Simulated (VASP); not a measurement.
Runs of VASP 6.6.1 on Yb. The structure is that of space group Fm-3m (No. 225), or close to it. The cells are those of the table. 

```csv
task,cell,k mesh,cutoff (eV),gap on the mesh (eV),pressure (GPa)
relaxation of cell and atoms,"relaxed from a = 3.693 Å, angles 60.0°, 1 atom",13 × 13 × 13,600,-,0.0
single point,"a = 3.696 Å, angles 60.0°, 1 atom",13 × 13 × 13,520,-,-1.1
relaxation of cell and atoms,"relaxed to 11 GPa from a = 3.298 Å, angles 60.0°, 1 atom",14 × 14 × 14,600,none,11.0
single point,"a = 3.308 Å, angles 60.0°, 1 atom",14 × 14 × 14,520,none,(a)
```

Alike in all rows: level PBE; potentials or basis VASP PAW PBE potentials, release 64 (Yb); no spin polarisation; smearing fermi-dirac 0.1 eV.

Problem. Estimate the missing entries.

Solution. (a) 10.1.

Caveats: spin-orbit coupling is left out, which moves the levels of the heavy elements; the cell is relaxed towards a set pressure, so the run minimises the enthalpy, not the energy (at least some runs); the cell stands under pressure (at least some runs).

A k mesh can miss the band edges, and the runs leave out spin-orbit coupling on Yb.

A gap of «none» marks levels without a gap at the run's occupations.

Wall-clock times: PBE single point (2 runs), 67 to 82 s each; PBE cell relaxation (2 runs), 4.7 to 11 min each. They ran on one MPI rank of Intel Xeon 6975P-C (Granite Rapids). Launch command: `mpirun -np 1 vasp_std > vasp.out`. The times give a sense of scale, and aren't a controlled comparison. The hosts were shared with other jobs, which can slow a run.
